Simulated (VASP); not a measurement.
# Mg in VASP: single point with PBEsol+D4

Aim: the single point of Mg with PBEsol+D4.

All numbers are computed with VASP 6.6.1; they aren't measurements. Logs are shortened: lines on timing, memory, paths and dates and some standing lists are left out, and cuts for length are marked.

## Step 1: The cell of the first run

The cell holds a slab with vacuum, 3 atoms: a = 3.166 Å, b = 3.166 Å, c = 25.397 Å, α = 90.00°, β = 90.00°, γ = 120.00°.

## Step 2: Single point, PBEsol+D4

The input, INCAR:

```
SYSTEM = Mg
  PREC = Accurate
  ENCUT = 520
  EDIFF = 1E-6
  ISMEAR = 1
  SIGMA = 0.1
  LREAL = .FALSE.
  LASPH = .TRUE.
  NELM = 120
  ALGO = Normal
  ISIF = 2
  LWAVE = .FALSE.
  LCHARG = .TRUE.
  LDIPOL = .TRUE.
  IDIPOL = 3
  DIPOL = 0.5 0.5 0.373
  GGA = PS
  IVDW = 13
  LELF = .TRUE.
  LVHAR = .TRUE.
  LVACPOTAV = .TRUE.
  NBANDS = 10
  GGA_COMPAT = .FALSE.
  NELMDL = -8
```

The input, KPOINTS:

```
Automatic mesh
0
G
  12 12 1
  0 0 0
```

The input, POSCAR:

```
Mg
1.0
    3.1656574119      0.0000000000      0.0000000000
   -1.5828287059      2.7415397384      0.0000000000
    0.0000000000      0.0000000000     25.3967271062
Mg
3
Direct
    0.6666666667      0.3333333333      0.2756260667
    0.3333333333      0.6666666667      0.3739975951
    0.6666666667      0.3333333333      0.4707721888
```

Potentials or basis: VASP PAW PBE potentials, release 64 (Mg).

Started as:

```bash
$ cat potpaw_PBE.64/Mg/POTCAR > POTCAR
$ mpirun -np 1 vasp_std > vasp.out
```

OUTCAR:

```text
SYSTEM = Mg
   PREC = Accurate
   ENCUT = 520
   EDIFF = 1E-6
   ISMEAR = 1
   LREAL = .FALSE.
   LASPH = .TRUE.
   NELM = 120
   ISIF = 2
   GGA = PS
   IVDW = 13
   NELMDL = -8

 ion  position               nearest neighbor table
   1  0.667  0.333  0.276-   2 3.10   2 3.10   2 3.10
   2  0.333  0.667  0.374-   3 3.06   3 3.06   3 3.06   1 3.10   1 3.10   1 3.10
   3  0.667  0.333  0.471-   2 3.06   2 3.06   2 3.06

  LATTYP: Found a hexagonal cell.
 ALAT       =     3.1656574119
 C/A-ratio  =     8.0225759777

  Lattice vectors:

 A1 = (   3.1656574119,   0.0000000000,   0.0000000000)
 A2 = (  -1.5828287059,   2.7415397384,   0.0000000000)
 A3 = (   0.0000000000,   0.0000000000,  25.3967271062)

Analysis of symmetry for initial positions (statically):
=====================================================================
 Subroutine PRICEL returns:
 Original cell was already a primitive cell.

 Routine SETGRP: Setting up the symmetry group for a
 hexagonal supercell.

 Subroutine GETGRP returns: Found  6 space group operations
 (whereof  6 operations were pure point group operations)
 out of a pool of 24 trial point group operations.

The static configuration has the point symmetry C_3v.

Analysis of symmetry for dynamics (positions and initial velocities):
=====================================================================
 Subroutine PRICEL returns:
 Original cell was already a primitive cell.

 Routine SETGRP: Setting up the symmetry group for a
 hexagonal supercell.

 Subroutine GETGRP returns: Found  6 space group operations
 (whereof  6 operations were pure point group operations)
 out of a pool of 24 trial point group operations.

The dynamic configuration has the point symmetry C_3v.

 Subroutine INISYM returns: Found  6 space group operations
 (whereof  6 operations are pure point group operations),
 and found     1 'primitive' translations

----------------------------------------------------------------------------------------

                                     Primitive cell

  volume of cell :     220.4125

  direct lattice vectors                    reciprocal lattice vectors
     3.165657412  0.000000000  0.000000000     0.315890152  0.182379264  0.000000000
    -1.582828706  2.741539738  0.000000000     0.000000000  0.364758528  0.000000000
     0.000000000  0.000000000 25.396727106     0.000000000  0.000000000  0.039375152

  length of vectors
     3.165657412  3.165657412 25.396727106     0.364758528  0.364758528  0.039375152

[... 91 lines left out ...]
   ISMEAR =     1;   SIGMA  =   0.10  broadening in eV -4-tet -1-fermi 0-gaus
   EFERMI_NEDOS =   21; number of points for ismear=-14 and -15
   IALGO  =     38    algorithm
   IMIX   =      4    mixing-type and parameters
     AMIX     =   0.40;   BMIX     =  1.00
     AMIX_MAG =   1.60;   BMIX_MAG =  1.00
  volume/ion in A,a.u.               =      73.47       495.81
  Fermi-wavevector in a.u.,A,eV,Ry     =   0.492470  0.930633  3.299777  0.242527
  Thomas-Fermi vector in A             =   1.496387
   LORBIT       =      0    0 simple, 1 ext, 2 COOP (PROOUT), +10 PAW based schemes
   GGA     = PS    functional components
   LHFCALC =     F    Hartree Fock is set to
   AEXX    =    0.0000 exact exchange contribution
   IVDW    =    13    specifies the selected vdW correction
   LEPSILON=     F    determine dielectric tensor
   LRPA    =     F    only Hartree local field effects (RPA)
 non-spin polarized calculation
 Methfessel and Paxton  Order N= 1 SIGMA  =   0.10
  energy-cutoff  :      520.00
  volume of cell :      220.41
 maximum number of plane-waves:      5968
 NGX is ok and might be reduce to    24

 dipolmoment           0.000000      0.000000     -0.000078 electrons x Angstroem

 number of electron       6.0000000 magnetization

 dipolmoment           0.000000      0.000000      0.000048 electrons x Angstroem

 Free energy of the ion-electron system (eV)
  ---------------------------------------------------
  ext. energy  EPLUGINS =         0.00000000
  ---------------------------------------------------
  free energy    TOTEN  =        -4.44293427 eV

  energy without entropy =       -4.44352510  energy(sigma->0) =       -4.44313121

 E-fermi :  -1.8307     XC(G=0):  -3.2840

 val. band max:       -1.8628922307   @ k =   0.3333   0.3333   0.0000
 cond. band min:      -1.7922144962   @ k =   0.5000   0.0000   0.0000
 fundamental gap:      0.0706777345
 Fermi energy:        -1.8307459185

 k-point     1 :       0.0000    0.0000    0.0000
  band No.  band energies     occupation
      1      -8.4025      2.00000
      2      -6.9958      2.00000
      3      -4.7553      2.00000
      4      -2.5544      2.00000
      5       0.1041     -0.00000
      6       1.5255      0.00000
      7       1.9386      0.00000
      8       2.7663      0.00000
      9       2.7799      0.00000
     10       4.4416      0.00000
[... 222 lines left out ...]
 k-point    19 :       0.3333    0.3333    0.0000
  band No.  band energies     occupation
      1      -2.0859      2.00184
      2      -2.0559      2.00653
      3      -1.8629      1.51418
      4      -1.1096     -0.00000
      5      -0.7926     -0.00000
      6       0.3105      0.00000
      7       1.2629      0.00000
      8       2.1199      0.00000
      9       2.1221      0.00000
     10       3.4136      0.00000

------------------------ aborting loop because EDIFF is reached ----------------------------------------

  DFT-D4 for vdW energy calculation

  Edisp (eV):   -0.14893

  FORCE on cell =-STRESS in cart. coord.  units (eV):
  Direction    XX          YY          ZZ          XY          YZ          ZX
  --------------------------------------------------------------------------------------
  -------------------------------------------------------------------------------------
  Total      -0.59124    -0.59124     0.87237    -0.00000    -0.00000    -0.00000
  in kB      -4.29776    -4.29776     6.34122    -0.00000    -0.00000    -0.00000
  external pressure =       -0.75 kB  Pullay stress =        0.00 kB

 VOLUME and BASIS-vectors are now :
 -----------------------------------------------------------------------------
  energy-cutoff  :      520.00
  volume of cell :      220.41
      direct lattice vectors                 reciprocal lattice vectors
     3.165657412  0.000000000  0.000000000     0.315890152  0.182379264  0.000000000
    -1.582828706  2.741539738  0.000000000     0.000000000  0.364758528  0.000000000
     0.000000000  0.000000000 25.396727106     0.000000000  0.000000000  0.039375152

 POSITION                                       TOTAL-FORCE (eV/Angst)
 -----------------------------------------------------------------------------------
      1.58283      0.91385      7.00000         0.000000      0.000000     -0.141084
     -0.00000      1.82769      9.49831         0.000000     -0.000000     -0.071351
      1.58283      0.91385     11.95607        -0.000000     -0.000000      0.212435
 -----------------------------------------------------------------------------------
    total drift:                               -0.000000     -0.000000     -0.000000

  FREE ENERGIE OF THE ION-ELECTRON SYSTEM (eV)
  ---------------------------------------------------
  free  energy   TOTEN  =        -4.5918635044 eV

  energy  without entropy=       -4.5924543322  energy(sigma->0) =       -4.59206045

 vacuum level on the upper side and lower side of the slab         2.024         2.023
```

OSZICAR:

```text
N       E                     dE             d eps       ncg     rms          rms(c)
DAV:   1     0.856251527882E+01    0.85625E+01   -0.17484E+03   380   0.379E+02
DAV:   2    -0.438159916753E+01   -0.12944E+02   -0.11951E+02   554   0.474E+01
DAV:   3    -0.465282024150E+01   -0.27122E+00   -0.26943E+00   480   0.760E+00
[... 13 lines left out ...]
DAV:  17    -0.444289022675E+01   -0.83717E-04   -0.14984E-05   398   0.103E-02    0.201E-03
DAV:  18    -0.444290684972E+01   -0.16623E-04   -0.38463E-06   468   0.556E-03    0.127E-03
DAV:  19    -0.444292317808E+01   -0.16328E-04   -0.89449E-07   446   0.247E-03    0.650E-04
DAV:  20    -0.444293328531E+01   -0.10107E-04   -0.60574E-07   438   0.146E-03    0.213E-04
DAV:  21    -0.444293426997E+01   -0.98466E-06   -0.33611E-08   402   0.479E-04
   1 F= -.45918635E+01 E0= -.45920604E+01  d E =0.590828E-03
```

It took 46 s on 1 thread of Intel Xeon 8481C, shared host; peak memory 0.32 GiB.

Results:

```yaml
Free_energy: -4.5919 eV
Largest_force: 0.212 eV/Å
Band_gap_on_the_k_mesh: zero (bands 3 and 4 overlap by 1.23 eV)
Dispersion_energy_per_atom: -0.050 eV
```

Forces in eV/Å, atoms in the order of the input:
```
Mg   0.000  0.000 -0.141
Mg   0.000  0.000 -0.071
Mg   0.000  0.000  0.212
```

Levels at points of the mesh, in eV from the Fermi level:
| k point | band 1 | band 2 | band 3 | band 4 | band 5 | band 6 | band 7 | band 8 |
| --- | --- | --- | --- | --- | --- | --- | --- | --- |
| (0.00, 0.00, 0.00) | -6.57 | -5.17 | -2.92 | -0.72 | 1.93 | 3.36 | 3.77 | 4.60 |
| (0.50, 0.00, 0.00) | -1.78 | -1.65 | -0.66 | 0.04 | 1.81 | 2.09 | 3.84 | 4.10 |

Caveat: the PAW data sets were made with another functional, which shifts forces and pressure a little.

The gap in the log of VASP goes by the Fermi energy; the results here count the filled bands.